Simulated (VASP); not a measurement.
# Be2B3 (P-6m2) in VASP: notebook

Be2B3 is run at these levels: PBE; tasks: single point, relaxation of cell and atoms.

Everything below comes from runs of VASP 6.6.1. Logs are shortened: lines on timing, memory, paths and dates and some standing lists are left out, and cuts for length are marked.

### Step 1. The cell of the first run

The structure is hexagonal, space group P-6m2 (No. 187). The conventional cell has a = 3.174 Å, b = 3.174 Å, c = 3.937 Å, α = 90.00°, β = 90.00°, γ = 120.00°. Be (site symmetry -6m2) has 8 B at 1.97 to 2.07 Å and 6 Be at 2.69 Å within 2.7 Å. Be (site symmetry -6m2) has 9 B at 1.83 to 2.09 Å within 2.4 Å. Within 2.5 Å of B (site symmetry 3m) lie 5 B at 1.91 to 2.09 Å and 6 Be at 2.07 to 2.09 Å. Within 2.4 Å of B (site symmetry -6m2) lie 5 Be at 1.83 to 1.97 Å and 6 B at 2.09 Å.

The cell was generated, and may not be a known phase.

### Step 2. Single point, PBE

INCAR

```
PREC = Accurate
ENCUT = 600
EDIFF = 1E-6
ISMEAR = 0
SIGMA = 0.1
LREAL = False
LASPH = True
NELM = 120
ALGO = Normal
ISIF = 2
LWAVE = False
LCHARG = True
GGA = PE
LELF = True
LVHAR = True
NBANDS = 14
GGA_COMPAT = False
```

KPOINTS

```
regular mesh
0
Gamma
  6 6 4
```

POSCAR

```
Be2B3
1.0
    3.1741519700      0.0000000000      0.0000000000
   -1.5870759900      2.7488962500      0.0000000000
    0.0000000000      0.0000000000      3.9370409100
Be B
2 3
Direct
    0.0000000000      0.0000000000      0.0000000000
    0.3333333300      0.6666666700      0.5000000000
    0.6666666700      0.3333333300      0.2422697800
    0.6666666700      0.3333333300      0.7577302200
    0.0000000000      0.0000000000      0.5000000000
```

Potentials or basis: VASP PAW PBE potentials, release 64 (Be, B).

The run is started by

```sh
$ cat potpaw_PBE.64/Be/POTCAR potpaw_PBE.64/B/POTCAR > POTCAR
$ mpirun -np 1 vasp_std > vasp.out
```

OUTCAR:

```text
PREC = Accurate
   ENCUT = 600
   EDIFF = 1E-6
   ISMEAR = 0
   LREAL = False
   LASPH = True
   NELM = 120
   ISIF = 2
   GGA = PE

 ion  position               nearest neighbor table
   1  0.000  0.000  0.000-   5 1.97   5 1.97   3 2.07   4 2.07   3 2.07   4 2.07   3 2.07   4 2.07

   2  0.333  0.667  0.500-   5 1.83   5 1.83   5 1.83   3 2.09   4 2.09   3 2.09   4 2.09   3 2.09
                             4 2.09
   3  0.667  0.333  0.242-   4 1.91   4 2.03   1 2.07   1 2.07   1 2.07   2 2.09   5 2.09   2 2.09
                             5 2.09   5 2.09   2 2.09
   4  0.667  0.333  0.758-   3 1.91   3 2.03   1 2.07   1 2.07   1 2.07   2 2.09   5 2.09   2 2.09
                             5 2.09   5 2.09   2 2.09
   5  0.000  0.000  0.500-   2 1.83   2 1.83   2 1.83   1 1.97   1 1.97   3 2.09   4 2.09   4 2.09
                             3 2.09   4 2.09   3 2.09

  LATTYP: Found a hexagonal cell.
 ALAT       =     3.1741519700
 C/A-ratio  =     1.2403441761

  Lattice vectors:

 A1 = (   3.1741519700,   0.0000000000,   0.0000000000)
 A2 = (  -1.5870759900,   2.7488962500,   0.0000000000)
 A3 = (   0.0000000000,   0.0000000000,   3.9370409100)

Analysis of symmetry for initial positions (statically):
=====================================================================
 Subroutine PRICEL returns:
 Original cell was already a primitive cell.

 Routine SETGRP: Setting up the symmetry group for a
 hexagonal supercell.

 Subroutine GETGRP returns: Found 12 space group operations
 (whereof 12 operations were pure point group operations)
 out of a pool of 24 trial point group operations.

The static configuration has the point symmetry D_3h.

Analysis of symmetry for dynamics (positions and initial velocities):
=====================================================================
 Subroutine PRICEL returns:
 Original cell was already a primitive cell.

 Routine SETGRP: Setting up the symmetry group for a
 hexagonal supercell.

 Subroutine GETGRP returns: Found 12 space group operations
 (whereof 12 operations were pure point group operations)
 out of a pool of 24 trial point group operations.

The dynamic configuration has the point symmetry D_3h.

 Subroutine INISYM returns: Found 12 space group operations
 (whereof 12 operations are pure point group operations),
 and found     1 'primitive' translations

----------------------------------------------------------------------------------------

                                     Primitive cell

  volume of cell :      34.3523

  direct lattice vectors                    reciprocal lattice vectors
     3.174151970  0.000000000  0.000000000     0.315044777  0.181891187  0.000000000
    -1.587075990  2.748896250  0.000000000     0.000000000  0.363782373  0.000000000
     0.000000000  0.000000000  3.937040910     0.000000000  0.000000000  0.253997869

  length of vectors
     3.174151970  3.174151980  3.937040910     0.363782374  0.363782373  0.253997869

  position of ions in fractional coordinates (direct lattice)
     0.000000000  0.000000000  0.000000000
     0.333333330  0.666666670  0.500000000
     0.666666670  0.333333330  0.242269780
     0.666666670  0.333333330  0.757730220
     0.000000000  0.000000000  0.500000000

  ion indices of the primitive-cell ions
   primitive index   ion index
                 1           1
                 2           2
                 3           3
                 4           4
                 5           5

----------------------------------------------------------------------------------------

 KPOINTS: regular mesh

Automatic generation of k-mesh.
 Grid dimensions read from file:
 generate k-points for:    6    6    4

 Generating k-lattice:

  Cartesian coordinates                     Fractional coordinates (reciprocal lattice)
     0.052507463  0.030315198  0.000000000     0.166666667  0.000000000  0.000000000
     0.000000000  0.060630395  0.000000000     0.000000000  0.166666667  0.000000000
     0.000000000  0.000000000  0.063499467     0.000000000  0.000000000  0.250000000

  Length of vectors
     0.060630396  0.060630395  0.063499467

  Shift w.r.t. Gamma in fractional coordinates (k-lattice)
     0.000000000  0.000000000  0.000000000

 Subroutine IBZKPT returns following result:
 ===========================================

 Found     21 irreducible k-points:

 Following reciprocal coordinates:
            Coordinates               Weight
  0.000000  0.000000  0.000000      1.000000
  0.166667  0.000000  0.000000      6.000000
  0.333333 -0.000000  0.000000      6.000000
  0.500000  0.000000  0.000000      3.000000
  0.166667  0.166667  0.000000      6.000000
  0.333333  0.166667  0.000000     12.000000
[... 13 lines left out ...]
  0.333333  0.166667  0.500000     12.000000
  0.333333  0.333333  0.500000      2.000000
   k-points           NKPTS =     21   k-points in BZ     NKDIM =     21   number of bands    NBANDS=     14
   number of dos      NEDOS =    301   number of ions     NIONS =      5
   total plane-waves  NPLWV =  25088
   dimension x,y,z NGX =    28 NGY =   28 NGZ =   32
   dimension x,y,z NGXF=    56 NGYF=   56 NGZF=   64
   ions per type =               2   3
   NGX,Y,Z   is equivalent  to a cutoff of  14.66, 14.66, 13.51 a.u.
   NGXF,Y,Z  is equivalent  to a cutoff of  29.33, 29.33, 27.02 a.u.
 SYSTEM =  unknown system
   PREC   = accura    normal or accurate (medium, high low for compatibility)
   ISTART =      0    job   : 0-new  1-cont  2-samecut
   ICHARG =      2    charge: 1-file 2-atom 10-const
   ISPIN  =      1    spin polarized calculation?
   LNONCOLLINEAR =      F non collinear calculations
   LSORBIT =      F    spin-orbit coupling
   LASPH  =      T    aspherical Exc in radial PAW
   ENCUT  =  600.0 eV  44.10 Ry    6.64 a.u.   6.34  6.34  7.86*2*pi/ulx,y,z
   NELM   =    120;   NELMIN=  2; NELMDL= -5     # of ELM steps
   EDIFF  = 0.1E-05   stopping-criterion for ELM
   LREAL  =      F    real-space projection
[... 7 lines left out ...]
   TEBEG  =    0.0;   TEEND  =   0.0 temperature during run
   PSTRESS=    0.0 pullay stress
   NELECT =      13.0000    total number of electrons
   NUPDOWN=      -1.0000    fix difference up-down
   EMIN   =  10.00;   EMAX   =-10.00  energy-range for DOS
   EFERMI =   0.00;   METHOD = LEGACY
   ISMEAR =     0;   SIGMA  =   0.10  broadening in eV -4-tet -1-fermi 0-gaus
   EFERMI_NEDOS =   21; number of points for ismear=-14 and -15
   IALGO  =     38    algorithm
   IMIX   =      4    mixing-type and parameters
     AMIX     =   0.40;   BMIX     =  1.00
     AMIX_MAG =   1.60;   BMIX_MAG =  1.00
  volume/ion in A,a.u.               =       6.87        46.36
  Fermi-wavevector in a.u.,A,eV,Ry     =   1.184142  2.237705 19.077999  1.402193
  Thomas-Fermi vector in A             =   2.320363
   LORBIT       =      0    0 simple, 1 ext, 2 COOP (PROOUT), +10 PAW based schemes
   GGA     = PE    functional components
   LHFCALC =     F    Hartree Fock is set to
   AEXX    =    0.0000 exact exchange contribution
   IVDW    =     0    specifies the selected vdW correction
   LEPSILON=     F    determine dielectric tensor
   LRPA    =     F    only Hartree local field effects (RPA)
 non-spin polarized calculation
 Gauss-broadening in eV      SIGMA  =   0.10
  energy-cutoff  :      600.00
  volume of cell :       34.35
 maximum number of plane-waves:      1162
 NGX is ok and might be reduce to    28

 number of electron      13.0000000 magnetization

 Free energy of the ion-electron system (eV)
  ---------------------------------------------------
  ext. energy  EPLUGINS =         0.00000000
  ---------------------------------------------------
  free energy    TOTEN  =       -23.48685984 eV

  energy without entropy =      -23.46956545  energy(sigma->0) =      -23.47821264

 E-fermi :   8.7808     XC(G=0): -11.7059

 val. band max:        8.7784516788   @ k =   0.3333   0.1667   0.2500
 cond. band min:       8.8694410834   @ k =   0.3333  -0.0000   0.5000
 fundamental gap:      0.0909894046
 Fermi energy:         8.7808190449

 k-point     1 :       0.0000    0.0000    0.0000
  band No.  band energies     occupation
      1      -7.5353      2.00000
      2      -0.2300      2.00000
      3       0.6258      2.00000
      4       5.2265      2.00000
      5       5.2265      2.00000
      6       7.6337      2.00000
      7       7.6337      2.00000
      8      11.0499      0.00000
      9      12.7154      0.00000
     10      12.7154      0.00000
     11      14.7981      0.00000
     12      15.2883      0.00000
     13      15.2883      0.00000
     14      16.5183      0.00000

 k-point     2 :       0.1667    0.0000    0.0000
  band No.  band energies     occupation
      1      -7.1351      2.00000
      2       0.1862      2.00000
      3       0.8554      2.00000
      4       2.5981      2.00000
      5       3.6986      2.00000
      6       8.3391      2.00000
      7       9.7971      0.00000
      8      10.9002      0.00000
      9      12.0626      0.00000
     10      12.2065      0.00000
     11      14.2166      0.00000
     12      14.3117      0.00000
     13      14.6667      0.00000
     14      16.6528      0.00000
[... 292 lines left out ...]
      1      -4.0434      2.00000
      2      -1.5007      2.00000
      3      -1.2034      2.00000
      4       1.3891      2.00000
      5       1.6942      2.00000
      6       4.2232      2.00000
      7      10.8022      0.00000
      8      11.2316      0.00000
      9      14.0783      0.00000
     10      14.1706      0.00000
     11      15.2593      0.00000
     12      16.3717      0.00000
     13      16.6085      0.00000
     14      17.7163      0.00000

 k-point    21 :       0.3333    0.3333    0.5000
  band No.  band energies     occupation
      1      -2.8217      2.00000
      2      -2.2455      2.00000
      3      -0.4983      2.00000
      4       0.5685      2.00000
      5       1.3365      2.00000
      6       2.1414      2.00000
      7      12.9627      0.00000
      8      13.3704      0.00000
      9      14.5341      0.00000
     10      14.9522      0.00000
     11      15.0939      0.00000
     12      15.5230      0.00000
     13      16.4474      0.00000
     14      17.2552      0.00000

------------------------ aborting loop because EDIFF is reached ----------------------------------------

  FORCE on cell =-STRESS in cart. coord.  units (eV):
  Direction    XX          YY          ZZ          XY          YZ          ZX
  --------------------------------------------------------------------------------------
  -------------------------------------------------------------------------------------
  Total        2.3939045      2.3939045     -1.5774563     -0.0000000      0.0000000      0.0000000
  in kB      111.6506906    111.6506913    -73.5718917     -0.0000002      0.0000000      0.0000000
  external PRESSURE =      49.9098301 kB  Pullay stress =       0.0000000 kB

 VOLUME and BASIS-vectors are now :
 -----------------------------------------------------------------------------
  energy-cutoff  :      600.00
  volume of cell :       34.35
      direct lattice vectors                 reciprocal lattice vectors
     3.174151970  0.000000000  0.000000000     0.315044777  0.181891187  0.000000000
    -1.587075990  2.748896250  0.000000000     0.000000000  0.363782373  0.000000000
     0.000000000  0.000000000  3.937040910     0.000000000  0.000000000  0.253997869

 POSITION                                       TOTAL-FORCE (eV/Angst)
 -----------------------------------------------------------------------------------
      0.00000      0.00000      0.00000        -0.000000      0.000000      0.000000
     -0.00000      1.83260      1.96852        -0.000000      0.000000      0.000000
      1.58708      0.91630      0.95383         0.000000     -0.000000     -1.296192
      1.58708      0.91630      2.98321         0.000000     -0.000000      1.296192
      0.00000      0.00000      1.96852        -0.000000      0.000000      0.000000
 -----------------------------------------------------------------------------------
    total drift:                               -0.000003      0.000002      0.000000

  FREE ENERGIE OF THE ION-ELECTRON SYSTEM (eV)
  ---------------------------------------------------
  free  energy   TOTEN  =       -23.4868598382 eV

  energy  without entropy=      -23.4695654483  energy(sigma->0) =      -23.47821264
```

It took 21 s on 1 thread of Intel Xeon 8481C, shared host; peak memory 0.16 GiB.

What came out:

| Item | Value |
| --- | --- |
| Free energy | -23.4869 eV |
| Pressure | 5.0 GPa |
| Largest force | 1.296 eV/Å |
| Band gap on the k mesh | zero (an odd number of electrons rules out a gap without spin polarisation) |

Forces in eV/Å, atoms in the order of the input:
```
Be   0.000  0.000  0.000
Be   0.000  0.000  0.000
B    0.000  0.000 -1.296
B    0.000  0.000  1.296
B    0.000  0.000  0.000
```

Stress tensor (GPa, compression positive):
```
11.17  0.00  0.00
 0.00 11.17  0.00
 0.00  0.00 -7.36
```

Levels at points of the mesh, in eV from the Fermi level:
```csv
k point,band 4,band 5,band 6,band 7,band 8,band 9,band 10,band 11
"(0.00, 0.00, 0.00)",-3.55,-3.55,-1.15,-1.15,2.27,3.93,3.93,6.02
"(0.50, 0.00, 0.00)",-6.86,-6.37,-2.95,-1.12,0.86,2.29,2.69,4.87
"(0.00, 0.00, 0.50)",-2.34,-1.47,-0.37,-0.37,-0.25,-0.25,0.48,4.59
"(0.50, 0.00, 0.50)",-8.43,-6.00,-2.58,0.16,0.33,5.27,5.47,7.11
```

Caveat: the k points lie up to 0.40 Å⁻¹ apart, too coarse for converged energies and pressures of a metal; an odd number of electrons without spin polarisation forces a metal; a magnetic or distorted state may lie lower.

### Step 3. Relaxation of cell and atoms, PBE

This run uses another cell than the first one, of 7.08 Å³/atom.

INCAR

```
PREC = Accurate ; ENCUT = 600
EDIFF = 1E-7 ; ISMEAR = 0
SIGMA = 0.1 ; LREAL = F
LASPH = T ; NELM = 120
ALGO = Normal ; ISIF = 3
LWAVE = F ; LCHARG = F
GGA = PE ; IBRION = 2
NSW = 90 ; EDIFFG = -0.04
GGA_COMPAT = F ; NELMIN = 4
```

KPOINTS

```
regular mesh
0
Gamma
  6 6 6
```

POSCAR

```
Be2B3
1.0
    3.3096783181      0.0000000000      0.0000000000
   -1.6548391590      2.8662655018      0.0000000000
    0.0000000000      0.0000000000      3.7338357071
Be B
2 3
Direct
    0.0000000000      0.0000000000      0.0000000000
    0.3333333333      0.6666666667      0.5000000000
    0.6666666667      0.3333333333      0.2359329202
    0.6666666667      0.3333333333      0.7640670798
    0.0000000000      0.0000000000      0.5000000000
```

Potentials or basis: VASP PAW PBE potentials, release 64 (Be, B).

The run is started by

```sh
$ cat potpaw_PBE.64/Be/POTCAR potpaw_PBE.64/B/POTCAR > POTCAR
$ mpirun -np 1 vasp_std > vasp.out
```

Wall time 27 s (1 thread of Intel Xeon (Emerald Rapids), shared host); peak memory 0.15 GiB.

Results (log left out):

* Free energy: -23.7076 eV
* Relaxed volume: 7.10 Å³/atom
* Relaxed cell: a = 3.312 Å, b = 3.312 Å, c = 3.736 Å, α = 90.00°, β = 90.00°, γ = 120.00°
* Space group after relaxing (to 0.1 Å): P-6m2 (No. 187)
* Energy gained by relaxing: 0.1 meV/atom
* Ionic steps: 2
* Pressure after relaxing: 0.1 GPa
* Largest force after relaxing: 0.007 eV/Å

Forces on the atoms (eV/Å):
```
Be   0.000  0.000  0.000
Be   0.000  0.000  0.000
B    0.000  0.000 -0.007
B    0.000  0.000  0.007
B    0.000  0.000  0.000
```

Stress tensor (GPa, compression positive):
```
-0.06  0.00  0.00
 0.00 -0.06  0.00
 0.00  0.00  0.38
```

Step by step:
| step | energy change (eV) | largest force (eV/Å) | pressure (GPa) | volume (Å³) |
| --- | --- | --- | --- | --- |
| 1 | 0.0000 | 0.0889 | 0.29 | 35.42 |
| 2 | -0.0005 | 0.0070 | 0.09 | 35.49 |

Final structure:
```yaml
crystal:
  lattice:
    - [3.31202, 0.00000, 0.00000]
    - [-1.65601, 2.86829, 0.00000]
    - [0.00000, 0.00000, 3.73557]
  atoms:
    - { symbol: Be, position: [0.00000, 0.00000, 0.00000] }
    - { symbol: Be, position: [0.33333, 0.66667, 0.50000] }
    - { symbol: B, position: [0.66667, 0.33333, 0.23478] }
    - { symbol: B, position: [0.66667, 0.33333, 0.76522] }
    - { symbol: B, position: [0.00000, 0.00000, 0.50000] }
```

Levels at points of the mesh, in eV from the Fermi level:
| k point | band 4 | band 5 | band 6 | band 7 | band 8 | band 9 | band 10 |
| --- | --- | --- | --- | --- | --- | --- | --- |
| (0.00, 0.00, 0.00) | -4.18 | -4.18 | -1.55 | -1.55 | 0.68 | 4.22 | 4.22 |
| (0.50, 0.00, 0.00) | -6.80 | -5.80 | -2.01 | -1.68 | 1.23 | 2.79 | 2.89 |
| (0.00, 0.00, 0.50) | -2.44 | -1.33 | -1.05 | -1.05 | -0.50 | -0.50 | -0.03 |
| (0.50, 0.00, 0.50) | -8.32 | -5.76 | -3.09 | -0.51 | -0.17 | 5.85 | 7.59 |

Caveat: the k points lie up to 0.37 Å⁻¹ apart in the final cell; the highest band is partly filled, so the run has too few bands.

The gap in the log of VASP goes by the Fermi energy; the results here count the filled bands.